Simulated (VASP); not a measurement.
# FeO: single point with PBE+U

The system is FeO.

```xyz
2
Lattice="0.0000 2.1660 2.1660 2.1660 0.0000 2.1660 2.1660 2.1660 0.0000" Properties=species:S:1:pos:R:3 pbc="T T T"
Fe    0.0000    0.0000    0.0000
O     2.1660    2.1660    2.1660
```

```
Program                : VASP 6.6.1
Task                   : single point
Functional             : PBE
Potentials or basis    : VASP PAW PBE potentials, release 64 (Fe, O)
Cutoff                 : 600 eV
k mesh                 : 9 × 9 × 9
Occupations            : fermi-dirac, width 0.05 eV
Spin                   : collinear spin, zero start
Starting moments       : [0.0, 0.0] μB
Fixed moment           : 0 μB
Hubbard terms          : Fe d U = 5.3 eV
Dipole correction      : no
Further INCAR settings : ALGO = Normal; EDIFF = 1e-06; NBANDS = 18
```

```
Pressure                                              : -18.5 GPa
Net moment                                            : 0.00 μB per cell
Valence electrons inside the program's atomic spheres : Fe 6.85; O 4.98
```

Eigenvalues of the final occupation matrices:
| site | spin | trace | eigenvalues |
| --- | --- | --- | --- |
| site 1 d | 1 | 3.14 | 0.12 0.12 0.97 0.97 0.97 |
| site 1 d | 2 | 3.14 | 0.12 0.12 0.97 0.97 0.97 |

Wall time 36 s on 1 thread of Intel Xeon 8481C (shared host), peak memory 0.16 GiB.

Caveat: the cell stands under tension; the total moment is fixed, so each spin has its own Fermi level.
